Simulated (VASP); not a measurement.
A run of VASP 6.6.1 is set up as follows.

The input INCAR:

```
SYSTEM = Si
PREC = Accurate
ENCUT = 500
EDIFF = 1E-6
ISMEAR = 0
SIGMA = 0.02
LREAL = .FALSE.
LASPH = .TRUE.
NELM = 120
ALGO = Normal
ISIF = 2
LWAVE = .FALSE.
LCHARG = .FALSE.
NBANDS = 11
GGA_COMPAT = .FALSE.
```

The input KPOINTS:

```
regular mesh
0
G
  10 10 10
  0 0 0
```

Contents of POSCAR:

```
Si
1.0
    0.0000000000      2.7007329262      2.7007329262
    2.7007329262      0.0000000000      2.7007329262
    2.7007329262      2.7007329262      0.0000000000
Si
2
Direct
    0.0000000000      0.0000000000      0.0000000000
    0.2500000000      0.2500000000      0.2500000000
```

Potentials or basis: VASP PAW LDA potentials, release 64 (Si).

Launch:

```sh
$ cat potpaw_LDA.64/Si/POTCAR > POTCAR
$ mpirun -np 1 vasp_std > vasp.out
```

Task: Estimate the band gap on the k mesh.

Result: 0.45 eV (least direct gap 2.53 eV).

Task: Predict the pressure.

Result: 0.1 GPa.

A k mesh can miss the band edges.

Run time: the LDA single point behind this (2 atoms in its input) needed 16 s (wall time) on one MPI rank of Intel Xeon 8481C. The host was shared with other jobs, which can slow a run.
